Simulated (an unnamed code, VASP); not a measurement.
**Se in VASP and in the unnamed code**

File INCAR:

```
SYSTEM = Se
PREC = Accurate ; ENCUT = 520
EDIFF = 1E-7 ; ISMEAR = 0
SIGMA = 0.02 ; LREAL = .FALSE.
LASPH = .TRUE. ; NELM = 80
ALGO = Normal ; ISIF = 2
LWAVE = .FALSE. ; LCHARG = .FALSE.
GGA = CA ; IBRION = 2
NSW = 60 ; EDIFFG = -0.002
```

KPOINTS

```
regular mesh
0
G
  9 9 6
  0 0 0
```

File POSCAR:

```
Se
1.0
    4.5056505517      0.0000000000      0.0000000000
   -2.2528252759      3.9020078384      0.0000000000
    0.0000000000      0.0000000000      4.9892844630
Se
3
Direct
    0.2169311931      0.0000000000      0.3333333333
    0.0000000000      0.2169311931      0.6666666667
    0.7830688069      0.7830688069      0.0000000000
```

Input for the unnamed code:

```yaml
crystal:
  lattice:
    - [4.5056505517, 0.0, 0.0]
    - [-2.2528252759, 3.9020078384, 0.0]
    - [0.0, 0.0, 4.989284463]
  atoms:
    - { symbol: Se, position: [0.2169311931, 0.0, 0.3333333333] }
    - { symbol: Se, position: [0.0, 0.2169311931, 0.6666666667] }
    - { symbol: Se, position: [0.7830688069, 0.7830688069, 0.0] }
basis:
  ecutwfc: 420
kpoints:
  mp_grid: { grid: [9, 9, 6] }
hamiltonian:
  xc: lda
  pseudopotentials: { kind: paw, paw: { folder: soft_1 } }
scf:
  occupations: { method: gaussian, width: 0.02 }
output:
  forces: true
  stress: true
  eigenvalues: true
relax:
  adjacent_minimum: "off"
  f_tol: 0.002
  max_steps: 40
```

Change from the starting cell: strained cell.

Alike in both runs: task relaxation of the atoms; functional LDA; k mesh 9 × 9 × 6; occupations gaussian, width 0.02 eV; no spin polarisation.

|  | VASP | unnamed code |
| --- | --- | --- |
| version | VASP 6.6.1 | unnamed code |
| potentials or method | VASP PAW LDA potentials, release 64 (Se) | scalar-relativistic, plane waves, PAW |
| plane-wave cutoff (eV) | 520 | 420 |
| valence electrons in the cell | 18 | 48 |

VASP gave:

```
gap on the k mesh at the Fermi level, each at its own relaxed structure (eV) : 0.99
```

Q: Which values does the unnamed code return?

A: gap on the k mesh at the Fermi level, each at its own relaxed structure (eV): 1.00.

The unnamed code warns that its potentials were made for another functional, while VASP's fit it. LDA's correlation is that of Perdew and Zunger in VASP and of Perdew and Wang (1992) in the unnamed code. VASP's potentials hold 18 valence electrons a cell and the unnamed code's 48, so a difference there can come from the potentials and not from the codes. The unnamed code's warnings: stress scf threshold loose.

Run times:

|  | VASP | unnamed code |
| --- | --- | --- |
| wall time | not given | 9 s |
| run on | 1 core | 2 threads |
| processor | Intel Xeon Platinum 8375C (Ice Lake) | Intel Xeon 6975P-C (Granite Rapids) |
| launch command | `mpirun -np 1 vasp_std > vasp.out` | `dft run input.yaml --threads 2 --pin off --max-ram 6144MiB --backend cpu --events-out ev --progress --plain --runs-dir out` |

Each run was timed once on a host shared with other jobs, which can slow it. The unnamed code's time covers its whole relaxation, of 3 steps. The unnamed code was a development build.
